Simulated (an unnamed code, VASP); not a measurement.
**Two plane-wave programs on TiO2**

The input INCAR:

```
SYSTEM = TiO2
PREC     = Accurate       ! precision mode
ENCUT    = 520            ! plane-wave cutoff, eV
EDIFF    = 1E-6           ! SCF threshold, eV
ISMEAR   = 0              ! smearing method
SIGMA    = 0.05           ! smearing width, eV
LREAL    = Auto         
LASPH    = .True.         ! aspherical terms in the spheres
NELM     = 60             ! most SCF steps
ALGO     = Normal         ! electronic algorithm
ISIF     = 2              ! what is computed and relaxed
LWAVE    = .False.        ! write WAVECAR
LCHARG   = .False.        ! write CHGCAR
LDIPOL   = .True.       
IDIPOL   = 3            
DIPOL    = 0.5 0.5 0.500
GGA      = PS             ! functional
NBANDS   = 127            ! bands
KPAR     = 4
```

Contents of KPOINTS:

```
Automatic mesh
0
Gamma
  6 6 1
  0 0 0
```

Contents of POSCAR:

```
TiO2
1.0
    5.3325313025      0.0000000000      0.0000000000
   -2.6662656512      4.7731676704      0.0000000000
    0.0000000000      0.0000000000     25.6650626049
Ti O
9 18
Direct
    0.5000000000      0.0000000000      0.2922260551
    0.0000000000      0.5000000000      0.3441695414
    0.0000000000      0.0000000000      0.3961130276
    0.5000000000      0.5000000000      0.4480565138
    0.5000000000      0.0000000000      0.5000000000
    0.0000000000      0.5000000000      0.5519434862
    0.0000000000      0.0000000000      0.6038869724
    0.5000000000      0.5000000000      0.6558304586
    0.5000000000      0.0000000000      0.7077739449
    0.2923803331      0.5847606662      0.2922260551
    0.7076196669      0.4152393338      0.2922260551
    0.7923803331      0.0847606662      0.3441695414
    0.2076196669      0.9152393338      0.3441695414
    0.7923803331      0.5847606662      0.3961130276
    0.2076196669      0.4152393338      0.3961130276
    0.2923803331      0.0847606662      0.4480565138
    0.7076196669      0.9152393338      0.4480565138
    0.2923803331      0.5847606662      0.5000000000
    0.7076196669      0.4152393338      0.5000000000
    0.7923803331      0.0847606662      0.5519434862
    0.2076196669      0.9152393338      0.5519434862
    0.7923803331      0.5847606662      0.6038869724
    0.2076196669      0.4152393338      0.6038869724
    0.2923803331      0.0847606662      0.6558304586
    0.7076196669      0.9152393338      0.6558304586
    0.2923803331      0.5847606662      0.7077739449
    0.7076196669      0.4152393338      0.7077739449
```

Input for the unnamed code:

```yaml
crystal:
  lattice:
    - [5.3325313025, 0.0, 0.0]
    - [-2.6662656512, 4.7731676704, 0.0]
    - [0.0, 0.0, 25.6650626049]
  atoms:
    - { symbol: Ti, position: [0.5, 0.0, 0.2922260551] }
    - { symbol: O, position: [0.2923803331, 0.5847606662, 0.2922260551] }
    - { symbol: O, position: [0.7076196669, 0.4152393338, 0.2922260551] }
    - { symbol: Ti, position: [0.0, 0.5, 0.3441695414] }
    - { symbol: O, position: [0.7923803331, 0.0847606662, 0.3441695414] }
    - { symbol: O, position: [0.2076196669, 0.9152393338, 0.3441695414] }
    - { symbol: Ti, position: [0.0, 0.0, 0.3961130276] }
    - { symbol: O, position: [0.7923803331, 0.5847606662, 0.3961130276] }
    - { symbol: O, position: [0.2076196669, 0.4152393338, 0.3961130276] }
    - { symbol: Ti, position: [0.5, 0.5, 0.4480565138] }
    - { symbol: O, position: [0.2923803331, 0.0847606662, 0.4480565138] }
    - { symbol: O, position: [0.7076196669, 0.9152393338, 0.4480565138] }
    - { symbol: Ti, position: [0.5, 0.0, 0.5] }
    - { symbol: O, position: [0.2923803331, 0.5847606662, 0.5] }
    - { symbol: O, position: [0.7076196669, 0.4152393338, 0.5] }
    - { symbol: Ti, position: [0.0, 0.5, 0.5519434862] }
    - { symbol: O, position: [0.7923803331, 0.0847606662, 0.5519434862] }
    - { symbol: O, position: [0.2076196669, 0.9152393338, 0.5519434862] }
    - { symbol: Ti, position: [0.0, 0.0, 0.6038869724] }
    - { symbol: O, position: [0.7923803331, 0.5847606662, 0.6038869724] }
    - { symbol: O, position: [0.2076196669, 0.4152393338, 0.6038869724] }
    - { symbol: Ti, position: [0.5, 0.5, 0.6558304586] }
    - { symbol: O, position: [0.2923803331, 0.0847606662, 0.6558304586] }
    - { symbol: O, position: [0.7076196669, 0.9152393338, 0.6558304586] }
    - { symbol: Ti, position: [0.5, 0.0, 0.7077739449] }
    - { symbol: O, position: [0.2923803331, 0.5847606662, 0.7077739449] }
    - { symbol: O, position: [0.7076196669, 0.4152393338, 0.7077739449] }
basis:
  ecutwfc: 420
kpoints:
  mp_grid: { grid: [6, 6, 1] }
hamiltonian:
  xc: pbesol
scf:
  occupations: { method: gaussian, width: 0.05 }
output:
  forces: true
  stress: true
  eigenvalues: true
  write_density: true
  write_potential: true
  elf: true
  volumetric_format: npy
efield:
  axis: 3
  dipole_correction: true
  ramp_width: 0.04
```

Alike in both runs: task single point; functional PBEsol; k mesh 6 × 6 × 1; occupations gaussian, width 0.05 eV; no spin polarisation.

```csv
,VASP,unnamed code
version,VASP 6.6.1,unnamed code
potentials or method,"VASP PAW PBE potentials, release 64 (Ti_sv, O)","scalar-relativistic, plane waves, PAW"
plane-wave cutoff (eV),520,420
valence electrons in the cell,216,216
```

The unnamed code gave:

| Item | Value |
| --- | --- |
| gap on the k mesh at the Fermi level (eV) | 1.46 |
| least direct gap on the mesh (eV) | 1.46 |
| rms of the force components (eV/Å) | 1.126 |

Q: What did VASP give for the same quantities?

A: gap on the k mesh at the Fermi level (eV): 1.44; least direct gap on the mesh (eV): 1.44; rms of the force components (eV/Å): 1.111.

VASP's potentials were made for PBE, not for PBEsol. The functional is the same, so the differences come from potentials, cutoffs and numerics. The unnamed code's warnings: xc potential rough in thin density.

How long it took:

- unnamed code: 104 s of wall time on 4 threads of an Arm Neoverse V1, started by `dft run input.yaml --threads 4 --pin off --max-ram 10240MiB --backend cpu --events-out ev --progress --plain --runs-dir out`.

Each run was timed once on a shared host, so it is rough. A run may also have computed things that aren't shown. The unnamed code was a development build.
